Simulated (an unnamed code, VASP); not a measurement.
One calculation of ScAs6, two programs

```xyz
7
Lattice="2.5586 -5.4569 0.0000 2.5586 5.4569 0.0000 0.0000 0.0000 3.6365" Properties=species:S:1:pos:R:3 pbc="T T T"
Sc    2.5586    0.0000    0.0000
As    1.0837    1.1989    1.8183
As    4.0334   -1.1989    1.8183
As    1.0837   -1.1989    1.8183
As    4.0334    1.1989    1.8183
As    1.2793    2.7284    0.0000
As    1.2793   -2.7284    0.0000
```

Alike in both runs: task relaxation of cell and atoms; functional PBE; k mesh 4 × 4 × 6; occupations gaussian, width 0.1 eV; no spin polarisation.

|  | VASP | unnamed code |
| --- | --- | --- |
| version | VASP 6.6.1 | unnamed code |
| potentials or method | VASP PAW PBE potentials, release 64 (Sc_sv, As) | scalar-relativistic, plane waves, PAW |
| plane-wave cutoff (eV) | 600 | 420 |
| valence electrons in the cell | 41 | 101 |

```csv
,VASP,unnamed code,unnamed code less VASP
"gap on the k mesh at the Fermi level, each at its own relaxed structure (eV)",none,none,-
relaxed volume (Å³/atom),21.17,21.11,-0.060
relaxed length of the cell vector where the two differ most in proportion (Å),7.646,7.631,-0.0153
```

A gap of «none» marks a metal or a gap that the smearing closes. VASP's potentials hold 41 valence electrons a cell and the unnamed code's 101, so a difference there can come from the potentials and not from the codes.

Noted on VASP's run: the volume moved by over 15 %.

Cost of the runs:

- unnamed code: 292 s of wall time on 1 thread of an Intel Xeon Platinum 8259CL (Skylake/Cascade Lake), started by `dft run input.yaml --threads 1 --pin off --max-ram 2560MiB --backend cpu --events-out ev --progress --plain --runs-dir out`.

Each time is that of a single run on a shared host, so it is rough. The unnamed code's time covers its whole relaxation, of 18 steps. The unnamed code was a development build.
